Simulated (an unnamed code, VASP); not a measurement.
V: VASP beside the unnamed code

```
CELL_PARAMETERS angstrom
-1.51365 1.51365 1.51365
1.51365 -1.51365 1.51365
1.51365 1.51365 -1.51365
ATOMIC_POSITIONS crystal
V 0.00000 0.00000 0.00000
```

Alike in both runs: task single point; functional PBE; k mesh 11 × 11 × 11; occupations fermi-dirac, width 0.003 eV; collinear spin.

|  | VASP | unnamed code |
| --- | --- | --- |
| version | VASP 6.6.1 | unnamed code |
| potentials or method | VASP PAW PBE potentials, release 64 (V_sv) | PAW, plane waves, scalar-relativistic |
| plane-wave cutoff (eV) | 500 | 420 |
| valence electrons in the cell | 13 | 13 |

The unnamed code gave:

- pressure (GPa): -5.1
- net moment per atom (μB): 0.07
- size of the moment on the site where the two differ most (μB): 0.05

What did VASP give for the same quantities?

Pressure (GPa): -5.4; net moment per atom (μB): 0.00; size of the moment on the site where the two differ most (μB): 0.00.

Site moments also hang on the region over which each program counts them. With one functional, cell and mesh, what is left measures potentials, basis and numerics. The unnamed code's warnings: magnetization residual over threshold, seeded moment not kept.

Time and hardware:

- unnamed code: 1.5 s of wall time on 2 threads of an Arm Neoverse V2, started by `dft run input.yaml --threads 2 --pin off --max-ram 5120MiB --backend cpu --events-out ev --progress --plain --runs-dir out`.

Each time is that of a single run on a host shared with other jobs, which can slow it. A time includes anything else that the run computed. The unnamed code was a development build. These times show the scale of the cost.
